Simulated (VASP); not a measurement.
SnO:

```
Sn O
1.0
     3.81779   -0.00993   -0.00922
    -0.05520    3.81967    0.00471
     0.01329   -0.07390    4.92071
Sn O
2 2
Direct
  0.52670 0.99264 0.23731
  0.00644 0.48754 0.76313
  0.99999 0.97228 0.01261
  0.50949 0.49012 0.99787
```

* Program: VASP 6.6.1
* Task: relaxation of cell and atoms
* Functional: PBE
* Dispersion: D3(BJ)
* Potentials or basis: VASP PAW PBE potentials, release 64 (Sn_d, O)
* Cutoff: 600 eV
* k mesh: 6 × 6 × 4
* Occupations: gaussian, width 0.1 eV
* Spin: no spin polarisation

At the start: pressure 0.9 GPa; volume 17.94 Å³/atom.

Task: How do energy, volume and symmetry change on relaxing?

Result: Over 12 steps the energy falls by 20.4 meV/atom and the volume is 17.34 Å³/atom (-3.3 %); space group P1 (No. 1, to 0.1 Å) before, P4/nmm (No. 129, to 0.1 Å).

The path:
| step | energy change (eV) | largest force (eV/Å) | pressure (GPa) | volume (Å³) |
| --- | --- | --- | --- | --- |
| 1 | 0.0000 | 0.9406 | 0.88 | 71.76 |
| 2 | -0.0564 | 0.2502 | -1.63 | 72.77 |
| 3 | -0.0564 | 0.2463 | -1.65 | 72.77 |
| 4 | -0.0668 | 0.2902 | 0.71 | 71.08 |
| 5 | -0.0683 | 0.1841 | 0.08 | 71.51 |
| 6 | -0.0731 | 0.1345 | -0.02 | 71.28 |
| 7 | -0.0761 | 0.1299 | -0.13 | 70.89 |
| 8 | -0.0784 | 0.0686 | -0.25 | 70.59 |
| 9 | -0.0794 | 0.0551 | -0.35 | 70.26 |
| 10 | -0.0805 | 0.1042 | 0.33 | 69.49 |
| 11 | -0.0806 | 0.0920 | 0.23 | 69.60 |
| 12 | -0.0814 | 0.0213 | 0.03 | 69.37 |

Final structure:
```xyz
4
Lattice="3.8533 0.0243 -0.0096 -0.0213 3.8040 0.0349 0.0097 -0.0343 4.7318" Properties=species:S:1:pos:R:3 pbc="T T T"
Sn    1.9486    3.7532    1.2085
Sn    0.0374    1.8198    3.5952
O     0.0210    3.7500    0.0613
O     1.9673    1.8268    4.7430
```

Caveat: the relaxation stopped at a loose force limit of 0.05 eV/Å, so its end isn't a converged minimum.

Cost: the PBE+D3(BJ) cell relaxation behind this (4 atoms in its input) took 15 min on one MPI rank of virtual AMD Turin. Command: `mpirun -np 1 vasp_std > vasp.out`. The host was shared with other jobs.
